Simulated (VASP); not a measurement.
# Al16Si in VASP: a series of runs

Al16Si is run at these levels: PBE; tasks: single point.

Everything below comes from runs of VASP 6.6.1. Logs are shortened: lines on timing, memory, paths and dates and some standing lists are left out, and cuts for length are marked.

## 1. The cell of the first run

The cell holds a slab with vacuum, 17 atoms: a = 8.100 Å, b = 5.728 Å, c = 17.296 Å, α = 90.00°, β = 90.00°, γ = 90.00°.

## 2. Single point, PBE

Contents of INCAR:

```
PREC = Accurate ; ENCUT = 520
EDIFF = 1E-6 ; ISMEAR = 0
SIGMA = 0.1 ; LREAL = Auto
LASPH = True ; NELM = 100
ALGO = Normal ; ISIF = 2
LWAVE = False ; LCHARG = False
GGA = PE ; NBANDS = 40
```

Contents of KPOINTS:

```
regular mesh
0
Gamma
  3 4 1
```

Contents of POSCAR:

```
Al16Si
1.0
    8.1000000000      0.0000000000      0.0000000000
    0.0000000000      5.7275650000      0.0000000000
    0.0000000000      0.0000000000     17.2956740000
Al Si
16 1
Direct
    0.2500000000      0.2500000000      0.0578179000
    0.7500000000      0.2500000000      0.0578179000
    0.2500000000      0.7500000000      0.0578179000
    0.7500000000      0.7500000000      0.0578179000
    0.0045204709      0.0012061760      0.1371991305
    0.4954893445      0.0012093781      0.1371925543
    0.0045083984      0.4994270054      0.1371594533
    0.4954836941      0.4994267095      0.1371575791
    0.2499908681      0.2503926415      0.2305093695
    0.7499980172      0.2505898344      0.2145132503
    0.2499948403      0.7504354655      0.2387208080
    0.7499945650      0.7505759363      0.2153611909
   -0.0186278880      0.0134783809      0.3039248024
    0.5186232576      0.0134773584      0.3039221144
   -0.0185480761      0.4877180431      0.3038539737
    0.5185364334      0.4877079807      0.3038513923
    0.7499883980     -0.2495694604      0.3649450876
```

Potentials or basis: VASP PAW PBE potentials, release 64 (Al, Si).

Launch:

```bash
$ cat potpaw_PBE.64/Al/POTCAR potpaw_PBE.64/Si/POTCAR > POTCAR
$ mpirun -np 1 vasp_std > vasp.out
```

OUTCAR:

```text
PREC = Accurate
   ENCUT = 520
   EDIFF = 1E-6
   ISMEAR = 0
   LREAL = Auto
   LASPH = True
   NELM = 100
   ISIF = 2
   GGA = PE

 ion  position               nearest neighbor table
   1  0.250  0.250  0.058-   6 2.81   5 2.81   8 2.81   7 2.81   3 2.86   3 2.86   9 2.99
   2  0.750  0.250  0.058-  10 2.71   6 2.86   5 2.86   7 2.86   8 2.86   4 2.86   4 2.86
   3  0.250  0.750  0.058-   8 2.81   7 2.81   5 2.81   6 2.81   1 2.86   1 2.86  11 3.13
   4  0.750  0.750  0.058-  12 2.72   7 2.86   8 2.86   2 2.86   2 2.86   6 2.86   5 2.86
   5  0.005  0.001  0.137-   1 2.81   3 2.81  10 2.84  12 2.85   7 2.85   2 2.86   4 2.86   7 2.87
                            13 2.89   9 2.93  11 3.02
   6  0.495  0.001  0.137-   1 2.81   3 2.81  10 2.84  12 2.85   8 2.85   2 2.86   4 2.86   8 2.87
                            14 2.89   9 2.93  11 3.02
   7  0.005  0.499  0.137-   1 2.81   3 2.81  10 2.84   5 2.85  12 2.85   2 2.86   4 2.86   5 2.87
                            15 2.89   9 2.93  11 3.02
   8  0.495  0.499  0.137-   1 2.81   3 2.81  10 2.84   6 2.85  12 2.85   2 2.86   4 2.86   6 2.87
                            16 2.89   9 2.93  11 3.02
   9  0.250  0.250  0.231-  13 2.86  14 2.86  16 2.86  15 2.86  11 2.87  11 2.87   5 2.93   7 2.93
                             8 2.93   6 2.93   1 2.99
  10  0.750  0.251  0.215-   2 2.71  16 2.78  15 2.78  14 2.78  13 2.78   7 2.84   8 2.84   6 2.84
                             5 2.84  12 2.86  12 2.86
  11  0.250  0.750  0.239-   9 2.87   9 2.87  15 2.87  16 2.87  13 2.88  14 2.88   5 3.02   6 3.02
                             7 3.02   8 3.02   3 3.13
  12  0.750  0.751  0.215-  17 2.59   4 2.72  15 2.85  16 2.85  14 2.85  13 2.85   6 2.85   5 2.85
                             8 2.85   7 2.85  10 2.86  10 2.86
  13  0.981  0.013  0.304-  17 2.63  15 2.72  10 2.78  12 2.85   9 2.86  11 2.88   5 2.89  15 3.01

  14  0.519  0.013  0.304-  17 2.63  16 2.72  10 2.78  12 2.85   9 2.86  11 2.88   6 2.89  16 3.01

  15  0.981  0.488  0.304-  17 2.63  13 2.72  10 2.78  12 2.85   9 2.86  11 2.87   7 2.89  13 3.01

  16  0.519  0.488  0.304-  17 2.63  14 2.72  10 2.78  12 2.85   9 2.86  11 2.87   8 2.89  14 3.01

  17  0.750  0.750  0.365-  12 2.59  16 2.63  15 2.63  14 2.63  13 2.63

  LATTYP: Found a simple orthorhombic cell.
 ALAT       =     5.7275650000
 B/A-ratio  =     1.4142135445
 C/A-ratio  =     3.0197254854

  Lattice vectors:

 A1 = (   0.0000000000,  -5.7275650000,   0.0000000000)
 A2 = (   8.1000000000,   0.0000000000,   0.0000000000)
 A3 = (   0.0000000000,   0.0000000000,  17.2956740000)

Analysis of symmetry for initial positions (statically):
=====================================================================
 Subroutine PRICEL returns:
 Original cell was already a primitive cell.

 Routine SETGRP: Setting up the symmetry group for a
 simple orthorhombic supercell.

 Subroutine GETGRP returns: Found  1 space group operations
 (whereof  1 operations were pure point group operations)
 out of a pool of  8 trial point group operations.

The static configuration has the point symmetry C_1 .

Analysis of symmetry for dynamics (positions and initial velocities):
=====================================================================
 Subroutine PRICEL returns:
 Original cell was already a primitive cell.

 Routine SETGRP: Setting up the symmetry group for a
 simple orthorhombic supercell.

 Subroutine GETGRP returns: Found  1 space group operations
 (whereof  1 operations were pure point group operations)
 out of a pool of  8 trial point group operations.

The dynamic configuration has the point symmetry C_1 .

 Subroutine INISYM returns: Found  1 space group operations
 (whereof  1 operations are pure point group operations),
 and found     1 'primitive' translations

----------------------------------------------------------------------------------------

                                     Primitive cell

  volume of cell :     802.4030

  direct lattice vectors                    reciprocal lattice vectors
     8.100000000  0.000000000  0.000000000     0.123456790  0.000000000  0.000000000
     0.000000000  5.727565000  0.000000000     0.000000000  0.174594265  0.000000000
     0.000000000  0.000000000 17.295674000     0.000000000  0.000000000  0.057817926

  length of vectors
     8.100000000  5.727565000 17.295674000     0.123456790  0.174594265  0.057817926

  position of ions in fractional coordinates (direct lattice)
     0.250000000  0.250000000  0.057817900
     0.750000000  0.250000000  0.057817900
     0.250000000  0.750000000  0.057817900
     0.750000000  0.750000000  0.057817900
     0.004520471  0.001206176  0.137199131
     0.495489345  0.001209378  0.137192554
[... 9 lines left out ...]
     0.518536433  0.487707981  0.303851392
     0.749988398  0.750430540  0.364945088

  ion indices of the primitive-cell ions
   primitive index   ion index
                 1           1
                 2           2
                 3           3
                 4           4
                 5           5
                 6           6
[... 9 lines left out ...]
                16          16
                17          17

----------------------------------------------------------------------------------------

 KPOINTS: regular mesh

Automatic generation of k-mesh.
 Grid dimensions read from file:
 generate k-points for:    3    4    1

 Generating k-lattice:

  Cartesian coordinates                     Fractional coordinates (reciprocal lattice)
     0.041152263  0.000000000  0.000000000     0.333333333  0.000000000  0.000000000
     0.000000000  0.043648566  0.000000000     0.000000000  0.250000000  0.000000000
     0.000000000  0.000000000  0.057817926     0.000000000  0.000000000  1.000000000

  Length of vectors
     0.041152263  0.043648566  0.057817926

  Shift w.r.t. Gamma in fractional coordinates (k-lattice)
     0.000000000  0.000000000  0.000000000

 Subroutine IBZKPT returns following result:
 ===========================================

 Found      7 irreducible k-points:

 Following reciprocal coordinates:
            Coordinates               Weight
  0.000000  0.000000  0.000000      1.000000
  0.333333  0.000000  0.000000      2.000000
  0.000000  0.250000  0.000000      2.000000
  0.333333  0.250000  0.000000      2.000000
 -0.333333  0.250000  0.000000      2.000000
  0.000000  0.500000  0.000000      1.000000
  0.333333  0.500000  0.000000      2.000000
   k-points           NKPTS =      7   k-points in BZ     NKDIM =      7   number of bands    NBANDS=     40
   number of dos      NEDOS =    301   number of ions     NIONS =     17
   total plane-waves  NPLWV = 403200
   dimension x,y,z NGX =    60 NGY =   48 NGZ =  140
   dimension x,y,z NGXF=   120 NGYF=   96 NGZF=  280
   ions per type =              16   1
   NGX,Y,Z   is equivalent  to a cutoff of  12.31, 13.93, 13.46 a.u.
   NGXF,Y,Z  is equivalent  to a cutoff of  24.63, 27.86, 26.91 a.u.
 SYSTEM =  unknown system
   PREC   = accura    normal or accurate (medium, high low for compatibility)
   ISTART =      0    job   : 0-new  1-cont  2-samecut
   ICHARG =      2    charge: 1-file 2-atom 10-const
   ISPIN  =      1    spin polarized calculation?
   LNONCOLLINEAR =      F non collinear calculations
   LSORBIT =      F    spin-orbit coupling
   LASPH  =      T    aspherical Exc in radial PAW
   ENCUT  =  520.0 eV  38.22 Ry    6.18 a.u.  15.06 10.65 32.16*2*pi/ulx,y,z
   NELM   =    100;   NELMIN=  2; NELMDL= -5     # of ELM steps
   EDIFF  = 0.1E-05   stopping-criterion for ELM
   LREAL  =      T    real-space projection
   EDIFFG = 0.1E-04   stopping-criterion for IOM
   NSW    =      0    number of steps for IOM
   IBRION =     -1    ionic relax: 0-MD 1-quasi-New 2-CG
   NFREE  =      0    steps in history (QN), initial steepest desc. (CG)
   ISIF   =      2    stress and relaxation
   ISYM   =      2    0-nonsym 1-usesym 2-fastsym
   POTIM  = 0.5000    time-step for ionic-motion
   TEBEG  =    0.0;   TEEND  =   0.0 temperature during run
   PSTRESS=    0.0 pullay stress
   NELECT =      52.0000    total number of electrons
   NUPDOWN=      -1.0000    fix difference up-down
   EMIN   =  10.00;   EMAX   =-10.00  energy-range for DOS
   EFERMI =   0.00;   METHOD = LEGACY
   ISMEAR =     0;   SIGMA  =   0.10  broadening in eV -4-tet -1-fermi 0-gaus
   EFERMI_NEDOS =   21; number of points for ismear=-14 and -15
   IALGO  =     38    algorithm
   IMIX   =      4    mixing-type and parameters
     AMIX     =   0.40;   BMIX     =  1.00
     AMIX_MAG =   1.60;   BMIX_MAG =  1.00
  volume/ion in A,a.u.               =      47.20       318.52
  Fermi-wavevector in a.u.,A,eV,Ry     =   0.657575  1.242636  5.883220  0.432404
  Thomas-Fermi vector in A             =   1.729125
   LORBIT       =      0    0 simple, 1 ext, 2 COOP (PROOUT), +10 PAW based schemes
   GGA     = PE    functional components
   LHFCALC =     F    Hartree Fock is set to
   AEXX    =    0.0000 exact exchange contribution
   IVDW    =     0    specifies the selected vdW correction
   LEPSILON=     F    determine dielectric tensor
   LRPA    =     F    only Hartree local field effects (RPA)
 non-spin polarized calculation
 Gauss-broadening in eV      SIGMA  =   0.10
  energy-cutoff  :      520.00
  volume of cell :      802.40
 maximum number of plane-waves:     21630
   NGX = 31   NGY = 21   NGZ = 65

 number of electron      52.0000000 magnetization

 Free energy of the ion-electron system (eV)
  ---------------------------------------------------
  ext. energy  EPLUGINS =         0.00000000
  ---------------------------------------------------
  free energy    TOTEN  =       -59.78555664 eV

  energy without entropy =      -59.76293544  energy(sigma->0) =      -59.77424604

 E-fermi :   0.1389     XC(G=0):  -4.7367

 val. band max:        0.1153804604   @ k =   0.3333   0.0000   0.0000
 cond. band min:       0.1685835702   @ k =   0.3333   0.0000   0.0000
 fundamental gap:      0.0532031098
 Fermi energy:         0.1388536857

 k-point     1 :       0.0000    0.0000    0.0000
  band No.  band energies     occupation
      1     -10.2714      2.00000
      2      -8.7283      2.00000
      3      -7.8834      2.00000
      4      -7.8086      2.00000
      5      -6.7120      2.00000
      6      -5.7485      2.00000
[... 30 lines left out ...]
     37       2.1809      0.00000
     38       2.5109      0.00000
[... 244 lines left out ...]
     37       2.8410      0.00000
     38       2.8623      0.00000
 [bands above 38 left out]

------------------------ aborting loop because EDIFF is reached ----------------------------------------

  FORCE on cell =-STRESS in cart. coord.  units (eV):
  Direction    XX          YY          ZZ          XY          YZ          ZX
  --------------------------------------------------------------------------------------
  -------------------------------------------------------------------------------------
  Total       -8.4627006     -8.0938355     -0.0537709     -0.0003444     -0.0231664     -0.0001598
  in kB      -16.8976778    -16.1611558     -0.1073656     -0.0006876     -0.0462569     -0.0003190
  external PRESSURE =     -11.0553998 kB  Pullay stress =       0.0000000 kB

 VOLUME and BASIS-vectors are now :
 -----------------------------------------------------------------------------
  energy-cutoff  :      520.00
  volume of cell :      802.40
      direct lattice vectors                 reciprocal lattice vectors
     8.100000000  0.000000000  0.000000000     0.123456790  0.000000000  0.000000000
     0.000000000  5.727565000  0.000000000     0.000000000  0.174594265  0.000000000
     0.000000000  0.000000000 17.295674000     0.000000000  0.000000000  0.057817926

 POSITION                                       TOTAL-FORCE (eV/Angst)
 -----------------------------------------------------------------------------------
      2.02500      1.43189      1.00000        -0.000045      0.001659      0.017296
      6.07500      1.43189      1.00000         0.000117      0.002621     -0.182411
      2.02500      4.29567      1.00000        -0.000041      0.003861      0.206654
      6.07500      4.29567      1.00000         0.000086      0.001970     -0.026693
      0.03662      0.00691      2.37295        -0.006414     -0.002933     -0.003735
      4.01346      0.00693      2.37284         0.005938     -0.002974     -0.003370
[... 9 lines left out ...]
      4.20015      2.79338      5.25531         0.004389      0.000895      0.001302
      6.07491      4.29814      6.31197        -0.000023      0.000755      0.003289
 -----------------------------------------------------------------------------------
    total drift:                               -0.000250     -0.003003     -0.003471

  FREE ENERGIE OF THE ION-ELECTRON SYSTEM (eV)
  ---------------------------------------------------
  free  energy   TOTEN  =       -59.7855566383 eV

  energy  without entropy=      -59.7629354406  energy(sigma->0) =      -59.77424604
```

It took 9.4 min on 1 thread of Intel Xeon Platinum 8175M at 2.50GHz (Skylake/Cascade Lake), shared host; peak memory 0.79 GiB.

What came out:

- Free energy: -59.7856 eV
- Largest force: 0.207 eV/Å
- Band gap on the k mesh: zero (bands 26 and 27 overlap by 0.71 eV)

Forces in eV/Å, atoms in the order of the input:
```
Al   0.000  0.002  0.017
Al   0.000  0.003 -0.182
Al   0.000  0.004  0.207
Al   0.000  0.002 -0.027
Al  -0.006 -0.003 -0.004
Al   0.006 -0.003 -0.003
Al  -0.007  0.002 -0.003
Al   0.007  0.002 -0.002
Al   0.000 -0.001 -0.008
Al   0.000 -0.003 -0.003
Al   0.000  0.000  0.006
Al   0.000 -0.001 -0.001
Al  -0.002 -0.003 -0.001
Al   0.001 -0.003 -0.002
Al  -0.004  0.001  0.001
Al   0.004  0.001  0.001
Si   0.000  0.001  0.003
```

Caveat: there is no dipole correction, which matters where the two faces differ.

## 3. Single point, PBE

Contents of INCAR:

```
ALGO = Normal ; EDIFF = 1E-6
ENCUT = 520 ; GGA = PE
ISIF = 2 ; ISMEAR = 0
LASPH = True ; LCHARG = False
LREAL = Auto ; LWAVE = False
NBANDS = 40 ; NELM = 60
PREC = Accurate ; SIGMA = 0.1
```

Contents of KPOINTS:

```
k-points
0
Gamma
  3 4 1
```

Contents of POSCAR:

```
Al16Si
1.0
    8.1000000000      0.0000000000      0.0000000000
    0.0000000000      5.7275650000      0.0000000000
    0.0000000000      0.0000000000     17.2956740000
Al Si
16 1
Direct
    0.2500000000      0.2499999564      0.0578179260
    0.7500000000      0.2499999564      0.0578179260
    0.2500000000      0.7500000436      0.0578179260
    0.7500000000      0.7500000436      0.0578179260
    0.0045204938      0.0012060972      0.1371991054
    0.4954893827      0.0012094145      0.1371925720
    0.0045083951      0.4994270689      0.1371594423
    0.4954837037      0.4994267197      0.1371575921
    0.2499908642      0.2503926189      0.2305093748
    0.7499980247      0.2505899104      0.2145132361
    0.2499948148      0.7504354817      0.2387207923
    0.7499945679      0.7505758555      0.2153611938
   -0.0186279012      0.0134783281      0.3039247849
    0.5186232099      0.0134772805      0.3039221253
   -0.0185480247      0.4877180791      0.3038539579
    0.5185364198      0.4877079527      0.3038514139
    0.7499883951     -0.2495694069      0.3649450724
```

Potentials or basis: VASP PAW PBE potentials, release 64 (Al, Si).

Launch:

```bash
$ cat potpaw_PBE.64/Al/POTCAR potpaw_PBE.64/Si/POTCAR > POTCAR
$ mpirun -np 1 vasp_std > vasp.out
```

It took 12 min on 1 thread of Intel Xeon Platinum 8175M at 2.50GHz (Skylake/Cascade Lake), shared host; peak memory 0.79 GiB.

The run converged. Its results:

| Item | Value |
| --- | --- |
| Free energy | -59.7856 eV |
| Largest force | 0.207 eV/Å |
| Band gap on the k mesh | zero (bands 26 and 27 overlap by 0.71 eV) |

Forces in eV/Å, atoms in the order of the input:
```
Al   0.000  0.002  0.017
Al   0.000  0.003 -0.182
Al   0.000  0.004  0.207
Al   0.000  0.002 -0.027
Al  -0.006 -0.003 -0.004
Al   0.006 -0.003 -0.003
Al  -0.007  0.002 -0.003
Al   0.007  0.002 -0.002
Al   0.000 -0.001 -0.008
Al   0.000 -0.003 -0.003
Al   0.000  0.000  0.006
Al   0.000 -0.001 -0.001
Al  -0.002 -0.003 -0.001
Al   0.001 -0.003 -0.002
Al  -0.004  0.001  0.001
Al   0.004  0.001  0.001
Si   0.000  0.001  0.003
```

Levels at points of the mesh, in eV from the Fermi level:
| k point | band 22 | band 23 | band 24 | band 25 | band 26 | band 27 | band 28 | band 29 | band 30 | band 31 |
| --- | --- | --- | --- | --- | --- | --- | --- | --- | --- | --- |
| (0.00, 0.00, 0.00) | -1.40 | -1.09 | -0.95 | -0.88 | -0.45 | -0.17 | -0.12 | 0.75 | 0.81 | 1.30 |
| (0.00, 0.50, 0.00) | -0.90 | -0.69 | -0.64 | 0.23 | 0.55 | 0.63 | 0.71 | 0.86 | 1.09 | 1.34 |

Caveat: there is no dipole correction, which matters where the two faces differ.

## 4. Single point, PBE

Contents of INCAR:

```
SYSTEM = Al16Si
PREC = Accurate ; ENCUT = 520
EDIFF = 1E-6 ; ISMEAR = 0
SIGMA = 0.1 ; LREAL = Auto
LASPH = .TRUE. ; NELM = 100
ALGO = Normal ; ISIF = 2
LWAVE = .FALSE. ; LCHARG = .FALSE.
GGA = PE ; NBANDS = 40
```

Contents of KPOINTS:

```
Automatic mesh
0
G
  3 4 1
  0 0 0
```

Contents of POSCAR:

```
Al16Si
1.0
    8.1000000000      0.0000000000      0.0000000000
    0.0000000000      5.7275650000      0.0000000000
    0.0000000000      0.0000000000     17.2956740000
Al Si
16 1
Direct
    0.2500000000      0.2499999564      0.0578179260
    0.7500000000      0.2499999564      0.0578179260
    0.2500000000      0.7500000436      0.0578179260
    0.7500000000      0.7500000436      0.0578179260
   -0.0004625926     -0.0000057616      0.1344321707
    0.5004230864     -0.0000041903      0.1344143050
   -0.0056654321      0.4999945003      0.1354971191
    0.5056379012      0.4999958970      0.1354767672
    0.2500022222      0.2570828965      0.2188874513
    0.7499592593      0.2547510155      0.2273338408
    0.2500009877      0.7429062787      0.2188860058
    0.7499592593      0.7452346678      0.2273356332
    0.0279543210     -0.0000099519      0.2982721575
    0.4721014815     -0.0000139675      0.2982397795
    0.0095741975      0.4999924051      0.3032232222
    0.4903280247      0.4999896116      0.3032044314
    0.7501061728     -0.0000066346      0.3580458906
```

Launch:

```bash
$ cat potpaw_PBE.64/Al/POTCAR potpaw_PBE.64/Si/POTCAR > POTCAR
$ mpirun -np 1 vasp_std > vasp.out
```

Wall time 10 min (1 thread of Intel Xeon Platinum 8175M at 2.50GHz (Skylake/Cascade Lake), shared host); peak memory 0.79 GiB.

Results (log left out):

| Quantity | Value |
| --- | --- |
| Free energy | -59.1799 eV |
| Largest force | 0.193 eV/Å |
| Band gap on the k mesh | zero (bands 26 and 27 overlap by 0.59 eV) |

Forces on the atoms (eV/Å):
```
Al  -0.001 -0.078 -0.122
Al   0.000  0.150  0.121
Al  -0.001  0.078 -0.122
Al   0.000 -0.151  0.121
Al   0.001  0.000 -0.003
Al   0.001  0.000 -0.002
Al   0.007  0.000  0.002
Al  -0.006  0.000  0.002
Al  -0.001 -0.008  0.000
Al   0.000 -0.007  0.007
Al  -0.001  0.008  0.000
Al   0.000  0.007  0.007
Al  -0.001  0.000 -0.003
Al   0.005  0.000  0.002
Al   0.003  0.000  0.001
Al  -0.002  0.000  0.001
Si  -0.006  0.000 -0.013
```

Levels at points of the mesh, in eV from the Fermi level:
| k point | band 22 | band 23 | band 24 | band 25 | band 26 | band 27 | band 28 | band 29 | band 30 | band 31 |
| --- | --- | --- | --- | --- | --- | --- | --- | --- | --- | --- |
| (0.00, 0.00, 0.00) | -1.63 | -1.28 | -1.17 | -0.57 | -0.39 | -0.31 | -0.20 | 0.61 | 0.74 | 1.16 |
| (0.00, 0.50, 0.00) | -0.99 | -0.66 | -0.08 | 0.28 | 0.29 | 0.36 | 0.41 | 0.81 | 1.08 | 1.18 |

Caveat: there is no dipole correction, which matters where the two faces differ.

The gap in the log of VASP goes by the Fermi energy; the results here count the filled bands.